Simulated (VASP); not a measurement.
Write the native input for VASP 6.6.1 that does the following.

```yaml
Task: single point
Functional: PBE
Potentials_or_basis: VASP PAW PBE potentials, release 64 (Sn_d, O_h)
Cutoff: 1340 eV
k_mesh: 10 × 10 × 8
Occupations: gaussian, width 0.02 eV
Spin: no spin polarisation
Dipole_correction: no
Further_INCAR_settings: ALGO = Normal; EDIFF = 1e-06; NBANDS = 28
```

The structure of SnO lies in POSCAR:

```
SnO
1.0
    3.8548156081      0.0000000000      0.0000000000
    0.0000000000      3.8548156081      0.0000000000
    0.0000000000      0.0000000000      4.9478682470
Sn O
2 2
Direct
    0.5000000000      0.0000000000      0.2343408459
    0.0000000000      0.5000000000      0.7656591541
    0.0000000000      0.0000000000      0.0000000000
    0.5000000000      0.5000000000      0.0000000000
```

These files were run (other wordings do the same):

INCAR

```
ALGO = Normal ; EDIFF = 1E-6
ENCUT = 1340 ; GGA = PE
GGA_COMPAT = F ; ISIF = 2
ISMEAR = 0 ; LASPH = T
LCHARG = F ; LREAL = F
LWAVE = F ; NBANDS = 28
NELM = 120 ; PREC = Accurate
SIGMA = 0.02
```

KPOINTS

```
k-points
0
Gamma
  10 10 8
```

Potentials or basis: VASP PAW PBE potentials, release 64 (Sn_d, O_h).

Run with:

```bash
$ cat potpaw_PBE.64/Sn_d/POTCAR potpaw_PBE.64/O_h/POTCAR > POTCAR
$ mpirun -np 1 vasp_std > vasp.out
```

It gave:

- Pressure: 0.9 GPa
- Largest force: 0.071 eV/Å
- Band gap on the k mesh: 0.30 eV (least direct gap 1.99 eV)

Caveat: semilocal functionals underestimate gaps, and a narrow one can read as zero; spin-orbit coupling is left out, which moves the levels of the heavy elements.

It took 8 min on 1 thread of Intel(R) Xeon(R) 6975P-C (Granite Rapids), on a shared host, peak memory 0.87 GiB.
